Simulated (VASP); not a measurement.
# AgS (F-43m) in VASP: a series of runs, part 3 of 3

VASP 6.6.1. Earlier steps stand in the parts before.

### 6 Relaxation of cell and atoms, PBE

File INCAR:

```
SYSTEM = AgS
PREC = Accurate ; ENCUT = 500
EDIFF = 1E-7 ; ISMEAR = -1
SIGMA = 0.15 ; LREAL = .FALSE.
LASPH = .TRUE. ; NELM = 120
ALGO = Normal ; ISIF = 3
LWAVE = .FALSE. ; LCHARG = .FALSE.
GGA = PE ; IBRION = 2
NSW = 80 ; EDIFFG = -0.001
GGA_COMPAT = .FALSE. ; NELMIN = 4
```

File KPOINTS:

```
regular mesh
0
G
  12 12 12
  0 0 0
```

File POSCAR:

```
AgS
1.0
    0.0000000000      2.8479481078      2.8479481078
    2.8479481078      0.0000000000      2.8479481078
    2.8479481078      2.8479481078      0.0000000000
Ag S
1 1
Direct
    0.0000000000      0.0000000000      0.0000000000
    0.2500000000      0.2500000000      0.2500000000
```

Potentials or basis: VASP PAW PBE potentials, release 64 (Ag, S).

Launch:

```
$ cat potpaw_PBE.64/Ag/POTCAR potpaw_PBE.64/S/POTCAR > POTCAR
$ mpirun -np 1 vasp_std > vasp.out
```

OUTCAR:

```text
SYSTEM = AgS
   PREC = Accurate
   ENCUT = 500
   EDIFF = 1E-7
   ISMEAR = -1
   LREAL = .FALSE.
   LASPH = .TRUE.
   NELM = 120
   ISIF = 3
   GGA = PE
   IBRION = 2
   NSW = 80
   EDIFFG = -0.001
   NELMIN = 4

 ion  position               nearest neighbor table
   1  0.000  0.000  0.000-   2 2.47   2 2.47   2 2.47   2 2.47
   2  0.250  0.250  0.250-   1 2.47   1 2.47   1 2.47   1 2.47

  LATTYP: Found a face centered cubic cell.
 ALAT       =     5.6958962156

  Lattice vectors:

 A1 = (   0.0000000000,   2.8479481078,   2.8479481078)
 A2 = (   2.8479481078,   0.0000000000,   2.8479481078)
 A3 = (   2.8479481078,   2.8479481078,   0.0000000000)

Analysis of symmetry for initial positions (statically):
=====================================================================
 Subroutine PRICEL returns:
 Original cell was already a primitive cell.

 Routine SETGRP: Setting up the symmetry group for a
 face centered cubic supercell.

 Subroutine GETGRP returns: Found 24 space group operations
 (whereof 24 operations were pure point group operations)
 out of a pool of 48 trial point group operations.

The static configuration has the point symmetry T_d .

Analysis of symmetry for dynamics (positions and initial velocities):
=====================================================================
 Subroutine PRICEL returns:
 Original cell was already a primitive cell.

 Routine SETGRP: Setting up the symmetry group for a
 face centered cubic supercell.

 Subroutine GETGRP returns: Found 24 space group operations
 (whereof 24 operations were pure point group operations)
 out of a pool of 48 trial point group operations.

The dynamic configuration has the point symmetry T_d .

 Subroutine INISYM returns: Found 24 space group operations
 (whereof 24 operations are pure point group operations),
 and found     1 'primitive' translations

----------------------------------------------------------------------------------------

                                     Primitive cell

[... 134 lines left out ...]
  ---------------------------------------------------
  ext. energy  EPLUGINS =         0.00000000
  ---------------------------------------------------
  free energy    TOTEN  =        -6.60807661 eV

  energy without entropy =       -6.48165588  energy(sigma->0) =       -6.54486625

------------------------ aborting loop because EDIFF is reached ----------------------------------------

  FORCE on cell =-STRESS in cart. coord.  units (eV):
  Direction    XX          YY          ZZ          XY          YZ          ZX
  --------------------------------------------------------------------------------------
  -------------------------------------------------------------------------------------
  Total        0.0614050      0.0614050      0.0614050     -0.0000000      0.0000000     -0.0000000
  in kB        2.1295509      2.1295509      2.1295509     -0.0000000      0.0000000     -0.0000000
  external PRESSURE =       2.1295509 kB  Pullay stress =       0.0000000 kB
[... 59 lines left out ...]
--------------------------------------- Ionic step        3  -------------------------------------------

 number of electron      17.0000000 magnetization

 Free energy of the ion-electron system (eV)
  ---------------------------------------------------
  ext. energy  EPLUGINS =         0.00000000
  ---------------------------------------------------
  free energy    TOTEN  =        -6.60818505 eV

  energy without entropy =       -6.48118278  energy(sigma->0) =       -6.54468392

 E-fermi :   3.4801     XC(G=0):  -9.4667

 val. band max:        3.4760841735   @ k =   0.4167   0.0833   0.0000
 cond. band min:       3.5177601783   @ k =   0.4167   0.0833   0.0000
 fundamental gap:      0.0416760048
 Fermi energy:         3.4800928132

 k-point     1 :       0.0000    0.0000    0.0000
  band No.  band energies     occupation
      1      -9.2312      2.00000
      2      -1.4998      2.00000
      3      -1.4998      2.00000
      4      -1.4998      2.00000
      5      -0.1131      2.00000
      6      -0.1131      2.00000
      7       4.5098      0.00209
      8       4.5098      0.00209
      9       4.5098      0.00209
     10       5.6987      0.00000
     11      11.0534      0.00000
     12      11.0534      0.00000
[... 331 lines left out ...]
 k-point    24 :      -0.4167    0.1667    0.0000
  band No.  band energies     occupation
      1      -8.6829      2.00000
      2      -1.2535      2.00000
      3      -1.1434      2.00000
      4      -0.6942      2.00000
      5      -0.0652      2.00000
      6      -0.0341      2.00000
      7       0.4013      2.00000
      8       2.7177      1.98767
      9       3.3215      1.48442
     10       8.5981      0.00000
     11      10.5046      0.00000
     12      12.0594      0.00000

 [... further k-points ...]

------------------------ aborting loop because EDIFF is reached ----------------------------------------

  FORCE on cell =-STRESS in cart. coord.  units (eV):
  Direction    XX          YY          ZZ          XY          YZ          ZX
  --------------------------------------------------------------------------------------
  -------------------------------------------------------------------------------------
  Total        0.0013350      0.0013350      0.0013350      0.0000000      0.0000000      0.0000000
  in kB        0.0461314      0.0461314      0.0461314      0.0000000      0.0000000      0.0000000
  external PRESSURE =       0.0461314 kB  Pullay stress =       0.0000000 kB
[... 17 lines left out ...]
  FREE ENERGIE OF THE ION-ELECTRON SYSTEM (eV)
  ---------------------------------------------------
  free  energy   TOTEN  =        -6.6081850501 eV

  energy  without entropy=       -6.4811827848  energy(sigma->0) =       -6.54468392

 reached required accuracy - stopping structural energy minimisation
```

OSZICAR:

```text
N       E                     dE             d eps       ncg     rms          rms(c)
DAV:   1     0.843302225319E+02    0.84330E+02   -0.76335E+03  1776   0.117E+03
DAV:   2    -0.404197753667E+01   -0.88372E+02   -0.83999E+02  1940   0.243E+02
DAV:   3    -0.733869259270E+01   -0.32967E+01   -0.32634E+01  2080   0.495E+01
[... 25 lines left out ...]
DAV:   3    -0.660818453189E+01    0.82109E-05   -0.16546E-05  1796   0.472E-02    0.181E-02
DAV:   4    -0.660818404737E+01    0.48452E-06   -0.78662E-06  1772   0.208E-02    0.109E-02
DAV:   5    -0.660818475802E+01   -0.71065E-06   -0.63345E-07  1868   0.709E-03    0.380E-03
DAV:   6    -0.660818507158E+01   -0.31356E-06   -0.17105E-07  1332   0.480E-03    0.647E-04
DAV:   7    -0.660818505013E+01    0.21451E-07   -0.30248E-08   936   0.176E-03
   3 F= -.66081851E+01 E0= -.65446839E+01  d E =-.108442E-03
```

Wall time 2.6 min (1 thread of Intel Xeon 8259CL, shared host); peak memory 0.2 GiB.

What came out:

```yaml
Free_energy: -6.6082 eV
Relaxed_volume: 23.18 Å³/atom
Relaxed_cell: a = 4.032 Å, b = 4.032 Å, c = 4.032 Å, α = 60.00°, β = 60.00°, γ = 60.00°
Space_group_after_relaxing_to_0.1_Å: F-43m (No. 216)
Energy_gained_by_relaxing: 0.1 meV/atom
Ionic_steps: 3
Pressure_after_relaxing: 0.0 GPa
Band_gap_on_the_k_mesh: zero (an odd number of electrons rules out a gap without spin polarisation)
```

The path:
```tsv
step	energy change (eV)	largest force (eV/Å)	pressure (GPa)	volume (Å³)
1	0.0000	0.0000	0.21	46.20
2	-0.0001	0.0000	-0.05	46.40
3	-0.0001	0.0000	0.00	46.36
```

Final structure:
```
Ag S
1.0
     0.00000    2.85135    2.85135
     2.85135    0.00000    2.85135
     2.85135    2.85135    0.00000
Ag S
1 1
Cartesian
  0.0000 0.0000 0.0000
  1.4257 1.4257 1.4257
```

Levels at points of the mesh, in eV from the Fermi level:
| k point | band 7 | band 8 | band 9 | band 10 | band 11 | band 12 |
| --- | --- | --- | --- | --- | --- | --- |
| (0.00, 0.00, 0.00) | 1.03 | 1.03 | 1.03 | 2.22 | 7.57 | 7.57 |
| (0.50, 0.00, 0.00) | -3.25 | 0.06 | 0.06 | 4.22 | 8.08 | 8.08 |
| (0.50, 0.50, 0.00) | -2.50 | -1.39 | -1.39 | 4.60 | 5.76 | 10.01 |

Caveat: an odd number of electrons without spin polarisation forces a metal; a magnetic or distorted state may lie lower.

### 7 Summary

| task | cell | smearing | gap on the mesh (eV) | pressure (GPa) | relaxed volume (Å³/atom) |
| --- | --- | --- | --- | --- | --- |
| single point | a = 4.028 Å, angles 60.0°, 2 atoms | gaussian 0.1 eV | none | -0.1 | - |
| single point | a = 4.034 Å, angles 60.0°, 2 atoms | fermi-dirac 0.15 eV | none | -0.1 | - |
| relaxation of cell and atoms | relaxed from a = 4.028 Å, angles 60.0°, 2 atoms | gaussian 0.1 eV | none | 0.0 | 23.05 |
| relaxation of cell and atoms | relaxed from a = 4.028 Å, angles 60.0°, 2 atoms | fermi-dirac 0.15 eV | none | 0.0 | 23.18 |

Alike in all rows: level PBE; potentials or basis VASP PAW PBE potentials, release 64 (Ag, S); no spin polarisation; k mesh 12 × 12 × 12; cutoff (eV) 500.

Caveats: an odd number of electrons without spin polarisation forces a metal; a magnetic or distorted state may lie lower.

Total energies depend on the potentials used, so only differences within one code and one set of settings carry meaning.

The gap in the log of VASP goes by the Fermi energy; the results here count the filled bands.